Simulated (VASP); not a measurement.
# Cd (Fd-3m) in VASP: relaxation of cell and atoms with PBEsol

Aim: the relaxation of cell and atoms of Cd with PBEsol.

Everything below comes from runs of VASP 6.6.1. Logs are shortened: lines on timing, memory, paths and dates and some standing lists are left out, and cuts for length are marked.

## Step 1: The cell of the first run

Symmetry: Fd-3m, No. 227, cubic system. The conventional cell has a = 4.417 Å, b = 4.417 Å, c = 4.417 Å, α = 90.00°, β = 90.00°, γ = 90.00°. Within 2.5 Å of Cd (site symmetry -43m) lie 4 Cd at 1.91 Å.

This isn't the form of Cd at room conditions, which is hcp.

## Step 2: Relaxation of cell and atoms, PBEsol, target pressure 310 GPa, at which the enthalpy is minimised

The input, INCAR:

```
SYSTEM = Cd
  PREC = Accurate
  ENCUT = 630
  EDIFF = 1E-7
  ISMEAR = -1
  SIGMA = 0.1
  LREAL = .False.
  LASPH = .True.
  NELM = 120
  ALGO = Normal
  ISIF = 3
  LWAVE = .False.
  LCHARG = .False.
  GGA = PS
  IBRION = 2
  NSW = 60
  EDIFFG = -0.005
  PSTRESS = 3100.0
  GGA_COMPAT = .False.
  NELMIN = 4
```

The input, KPOINTS:

```
Automatic mesh
0
Gamma
  14 14 14
  0 0 0
```

The input, POSCAR:

```
Cd
1.0
    0.0000000000      2.2084167952      2.2084167952
    2.2084167952      0.0000000000      2.2084167952
    2.2084167952      2.2084167952      0.0000000000
Cd
2
Direct
   -0.1250000000     -0.1250000000     -0.1250000000
    0.1250000000      0.1250000000      0.1250000000
```

Potentials or basis: VASP PAW PBE potentials, release 64 (Cd_sv_GW).

On the command line:

```sh
$ cat potpaw_PBE.64/Cd_sv_GW/POTCAR > POTCAR
$ mpirun -np 1 vasp_std > vasp.out
```

OUTCAR:

```text
SYSTEM = Cd
   PREC = Accurate
   ENCUT = 630
   EDIFF = 1E-7
   ISMEAR = -1
   LREAL = .False.
   LASPH = .True.
   NELM = 120
   ISIF = 3
   GGA = PS
   IBRION = 2
   NSW = 60
   EDIFFG = -0.005
   PSTRESS = 3100.0
   NELMIN = 4

 ion  position               nearest neighbor table
   1  0.875  0.875  0.875-   2 1.91   2 1.91   2 1.91   2 1.91
   2  0.125  0.125  0.125-   1 1.91   1 1.91   1 1.91   1 1.91

  LATTYP: Found a face centered cubic cell.
 ALAT       =     4.4168335904

  Lattice vectors:

 A1 = (   0.0000000000,   2.2084167952,   2.2084167952)
 A2 = (   2.2084167952,   0.0000000000,   2.2084167952)
 A3 = (   2.2084167952,   2.2084167952,   0.0000000000)

Analysis of symmetry for initial positions (statically):
=====================================================================
 Subroutine PRICEL returns:
 Original cell was already a primitive cell.

 Routine SETGRP: Setting up the symmetry group for a
 face centered cubic supercell.

 Subroutine GETGRP returns: Found 48 space group operations
 (whereof 12 operations were pure point group operations)
 out of a pool of 48 trial point group operations.

The static configuration has the point symmetry D_3d.
 The point group associated with its full space group is O_h .

Analysis of symmetry for dynamics (positions and initial velocities):
=====================================================================
 Subroutine PRICEL returns:
 Original cell was already a primitive cell.

 Routine SETGRP: Setting up the symmetry group for a
 face centered cubic supercell.

 Subroutine GETGRP returns: Found 48 space group operations
 (whereof 12 operations were pure point group operations)
 out of a pool of 48 trial point group operations.

The dynamic configuration has the point symmetry D_3d.
 The point group associated with its full space group is O_h .

 Subroutine INISYM returns: Found 48 space group operations
 (whereof 12 operations are pure point group operations),
 and found     1 'primitive' translations

----------------------------------------------------------------------------------------

                                     Primitive cell

  volume of cell :      21.5414

  direct lattice vectors                    reciprocal lattice vectors
     0.000000000  2.208416795  2.208416795    -0.226406538  0.226406538  0.226406538
     2.208416795  0.000000000  2.208416795     0.226406538 -0.226406538  0.226406538
     2.208416795  2.208416795  0.000000000     0.226406538  0.226406538 -0.226406538

  length of vectors
     3.123172983  3.123172983  3.123172983     0.392147626  0.392147626  0.392147626

  position of ions in fractional coordinates (direct lattice)
     0.875000000  0.875000000  0.875000000
     0.125000000  0.125000000  0.125000000

  ion indices of the primitive-cell ions
   primitive index   ion index
                 1           1
                 2           2

----------------------------------------------------------------------------------------

 KPOINTS: Automatic mesh

Automatic generation of k-mesh.
 Grid dimensions read from file:
 generate k-points for:   14   14   14

 Generating k-lattice:

  Cartesian coordinates                     Fractional coordinates (reciprocal lattice)
    -0.016171896  0.016171896  0.016171896     0.071428571  0.000000000  0.000000000
     0.016171896 -0.016171896  0.016171896     0.000000000  0.071428571  0.000000000
     0.016171896  0.016171896 -0.016171896     0.000000000  0.000000000  0.071428571

  Length of vectors
     0.028010545  0.028010545  0.028010545

  Shift w.r.t. Gamma in fractional coordinates (k-lattice)
     0.000000000  0.000000000  0.000000000

 Subroutine IBZKPT returns following result:
 ===========================================

 Found    104 irreducible k-points:

 Following reciprocal coordinates:
            Coordinates               Weight
  0.000000  0.000000  0.000000      1.000000
  0.071429  0.000000  0.000000      8.000000
  0.142857  0.000000  0.000000      8.000000
  0.214286  0.000000  0.000000      8.000000
  0.285714  0.000000  0.000000      8.000000
  0.357143  0.000000  0.000000      8.000000
[... 16 lines left out ...]
  0.214286  0.142857  0.000000     24.000000
  0.285714  0.142857  0.000000     24.000000
 [... further k-points ...]
   k-points           NKPTS =    104   k-points in BZ     NKDIM =    104   number of bands    NBANDS=     24
   number of dos      NEDOS =    301   number of ions     NIONS =      2
   total plane-waves  NPLWV =  21952
   dimension x,y,z NGX =    28 NGY =   28 NGZ =   28
   dimension x,y,z NGXF=    56 NGYF=   56 NGZF=   56
   ions per type =               2
   NGX,Y,Z   is equivalent  to a cutoff of  14.90, 14.90, 14.90 a.u.
   NGXF,Y,Z  is equivalent  to a cutoff of  29.81, 29.81, 29.81 a.u.
 SYSTEM =  Cd
   PREC   = accura    normal or accurate (medium, high low for compatibility)
   ISTART =      0    job   : 0-new  1-cont  2-samecut
   ICHARG =      2    charge: 1-file 2-atom 10-const
   ISPIN  =      1    spin polarized calculation?
   LNONCOLLINEAR =      F non collinear calculations
   LSORBIT =      F    spin-orbit coupling
   LASPH  =      T    aspherical Exc in radial PAW
   ENCUT  =  630.0 eV  46.30 Ry    6.80 a.u.   6.39  6.39  6.39*2*pi/ulx,y,z
   NELM   =    120;   NELMIN=  4; NELMDL= -5     # of ELM steps
   EDIFF  = 0.1E-06   stopping-criterion for ELM
   LREAL  =      F    real-space projection
   EDIFFG = -.5E-02   stopping-criterion for IOM
   NSW    =     60    number of steps for IOM
   IBRION =      2    ionic relax: 0-MD 1-quasi-New 2-CG
   NFREE  =      1    steps in history (QN), initial steepest desc. (CG)
   ISIF   =      3    stress and relaxation
   ISYM   =      2    0-nonsym 1-usesym 2-fastsym
   POTIM  = 0.5000    time-step for ionic-motion
   TEBEG  =    0.0;   TEEND  =   0.0 temperature during run
   PSTRESS= 3100.0 pullay stress
   NELECT =      40.0000    total number of electrons
   NUPDOWN=      -1.0000    fix difference up-down
   EMIN   =  10.00;   EMAX   =-10.00  energy-range for DOS
   EFERMI =   0.00;   METHOD = LEGACY
   ISMEAR =    -1;   SIGMA  =   0.10  broadening in eV -4-tet -1-fermi 0-gaus
   EFERMI_NEDOS =   21; number of points for ismear=-14 and -15
   IALGO  =     38    algorithm
   IMIX   =      4    mixing-type and parameters
     AMIX     =   0.40;   BMIX     =  1.00
     AMIX_MAG =   1.60;   BMIX_MAG =  1.00
  volume/ion in A,a.u.               =      10.77        72.68
  Fermi-wavevector in a.u.,A,eV,Ry     =   2.012197  3.802501 55.089118  4.048936
  Thomas-Fermi vector in A             =   3.024747
   LORBIT       =      0    0 simple, 1 ext, 2 COOP (PROOUT), +10 PAW based schemes
   GGA     = PS    functional components
   LHFCALC =     F    Hartree Fock is set to
   AEXX    =    0.0000 exact exchange contribution
   IVDW    =     0    specifies the selected vdW correction
   LEPSILON=     F    determine dielectric tensor
   LRPA    =     F    only Hartree local field effects (RPA)
 conjugate gradient relaxation of ions
 non-spin polarized calculation
  energy-cutoff  :      630.00
  volume of cell :       21.54
 maximum number of plane-waves:       785
 NGX is ok and might be reduce to    28

--------------------------------------- Ionic step        1  -------------------------------------------

 number of electron      39.9999986 magnetization

 Free energy of the ion-electron system (eV)
  ---------------------------------------------------
  ext. energy  EPLUGINS =         0.00000000
  ---------------------------------------------------
  free energy    TOTEN  =        23.47949139 eV

  energy without entropy =       23.49535240  energy(sigma->0) =       23.48742190

------------------------ aborting loop because EDIFF is reached ----------------------------------------

  FORCE on cell =-STRESS in cart. coord.  units (eV):
  Direction    XX          YY          ZZ          XY          YZ          ZX
  --------------------------------------------------------------------------------------
  -------------------------------------------------------------------------------------
  Total       73.4666243     73.4666243     73.4666243      0.0000000     -0.0000000     -0.0000000
  in kB     5464.2120870   5464.2120870   5464.2120870      0.0000000     -0.0000000     -0.0000000
  external PRESSURE =    2364.2120870 kB  Pullay stress =    3100.0000000 kB
[... 23 lines left out ...]
  enthalpy is  TOTEN    =        65.1591574897 eV   P V=       41.6796660958

--------------------------------------- Ionic step        2  -------------------------------------------

 number of electron      39.9999900 magnetization

 E-fermi :   0.5787     XC(G=0):  -6.4655

 val. band max:        0.2732107051   @ k =   0.0000   0.0000   0.0000
 cond. band min:       1.2411121058   @ k =  -0.3571   0.2857   0.0000
 fundamental gap:      0.9679014007
 Fermi energy:         0.5787136437

 k-point     1 :       0.0000    0.0000    0.0000
  band No.  band energies     occupation
      1    -116.8790      2.00000
      2    -116.7078      2.00000
      3     -70.4729      2.00000
      4     -70.4729      2.00000
      5     -70.4729      2.00000
      6     -69.4903      2.00000
[... 637 lines left out ...]
     23       4.4222      0.00000
     24       4.8309      0.00000

 [... further k-points ...]

------------------------ aborting loop because EDIFF is reached ----------------------------------------

  FORCE on cell =-STRESS in cart. coord.  units (eV):
  Direction    XX          YY          ZZ          XY          YZ          ZX
  --------------------------------------------------------------------------------------
  -------------------------------------------------------------------------------------
  Total     -968.2015223   -968.2015223   -968.2015223     -0.0000000     -0.0000000     -0.0000000
  in kB   -13058.1794644 -13058.1794644 -13058.1794644     -0.0000000     -0.0000000     -0.0000000
  external PRESSURE =  -16158.1794644 kB  Pullay stress =    3100.0000000 kB
[... 251 lines left out ...]
  enthalpy is  TOTEN    =        62.7329743023 eV   P V=       47.7037344878

--------------------------------------- Ionic step        9  -------------------------------------------

 number of electron      39.9999990 magnetization

 Free energy of the ion-electron system (eV)
  ---------------------------------------------------
  ext. energy  EPLUGINS =         0.00000000
  ---------------------------------------------------
  free energy    TOTEN  =        13.65885903 eV

  energy without entropy =       13.67874206  energy(sigma->0) =       13.66880054

 E-fermi :  14.3651     XC(G=0): -14.5355

 val. band max:       14.3150092044   @ k =   0.5000   0.3571   0.1429
 cond. band min:      14.3659305272   @ k =  -0.4286   0.5000   0.0714
 fundamental gap:      0.0509213229
 Fermi energy:        14.3651017121

 k-point     1 :       0.0000    0.0000    0.0000
  band No.  band energies     occupation
      1     -92.1472      2.00000
      2     -91.4071      2.00000
      3     -53.6068      2.00000
      4     -53.6068      2.00000
      5     -53.6068      2.00000
      6     -52.4103      2.00000
[... 637 lines left out ...]
     23      22.4816      0.00000
     24      25.4335      0.00000

 [... further k-points ...]

------------------------ aborting loop because EDIFF is reached ----------------------------------------

  FORCE on cell =-STRESS in cart. coord.  units (eV):
  Direction    XX          YY          ZZ          XY          YZ          ZX
  --------------------------------------------------------------------------------------
  -------------------------------------------------------------------------------------
  Total       49.0015476     49.0015476     49.0015476      0.0000000      0.0000000     -0.0000000
  in kB     3099.5437841   3099.5437841   3099.5437841      0.0000000      0.0000000     -0.0000000
  external PRESSURE =      -0.4562159 kB  Pullay stress =    3100.0000000 kB
[... 17 lines left out ...]
  FREE ENERGIE OF THE ION-ELECTRON SYSTEM (eV)
  ---------------------------------------------------
  free  energy   TOTEN  =        13.6588590260 eV

  energy  without entropy=       13.6787420562  energy(sigma->0) =       13.66880054

  enthalpy is  TOTEN    =        62.6676190841 eV   P V=       49.0087600581

 reached required accuracy - stopping structural energy minimisation
```

Run time: 14 min. Hardware: 1 thread of Intel Xeon 6975P-C (Granite Rapids), shared host; peak memory 0.22 GiB.

What came out:

```yaml
Free_energy: 13.6589 eV
Relaxed_volume: 12.66 Å³/atom
Relaxed_cell: a = 3.296 Å, b = 3.296 Å, c = 3.296 Å, α = 60.00°, β = 60.00°, γ = 60.00°
Space_group_after_relaxing_to_0.1_Å: Fd-3m (No. 227)
Energy_change_on_relaxing_the_run_minimises_the_enthalpy: -4910.3 meV/atom
Ionic_steps: 9
Pressure_after_relaxing: 310.0 GPa
Band_gap_on_the_k_mesh: zero (bands 20 and 21 overlap by 13.11 eV)
```

Step by step:
```csv
step,energy change (eV),largest force (eV/Å),pressure (GPa),volume (Å³)
1,0.0000,0.0000,546.42,21.54
2,177.5562,0.0000,-1305.82,118.79
3,-4.0335,0.0000,446.87,22.85
4,-6.1708,0.0000,395.43,23.66
5,-9.5354,0.0000,316.52,25.18
6,-9.8029,0.0000,310.35,25.32
7,-9.9565,0.0000,306.83,25.40
8,-8.4503,0.0000,341.69,24.65
9,-9.8206,0.0000,309.95,25.33
```

Final structure:
```yaml
crystal:
  lattice:
    - [0.00000, 2.33094, 2.33094]
    - [2.33094, 0.00000, 2.33094]
    - [2.33094, 2.33094, 0.00000]
  atoms:
    - { symbol: Cd, position: [0.87500, 0.87500, 0.87500] }
    - { symbol: Cd, position: [0.12500, 0.12500, 0.12500] }
```

Levels at points of the mesh, in eV from the Fermi level:
| k point | band 18 | band 19 | band 20 | band 21 | band 22 | band 23 |
| --- | --- | --- | --- | --- | --- | --- |
| (0.00, 0.00, 0.00) | -9.11 | -9.11 | 10.50 | 10.50 | 10.50 | 10.93 |
| (0.50, 0.00, 0.00) | -9.39 | -7.24 | -5.04 | 6.83 | 6.83 | 7.41 |
| (0.50, 0.50, 0.00) | -9.06 | -3.94 | -3.94 | 0.39 | 0.39 | 7.63 |

Caveat: the cell is relaxed towards a set pressure, so the run minimises the enthalpy, not the energy; the volume moved by over 15 % at a fixed basis, so the end points are rough; the PAW data sets were made with another functional, which shifts forces and pressure a little.

The gap in the log of VASP goes by the Fermi energy; the results here count the filled bands.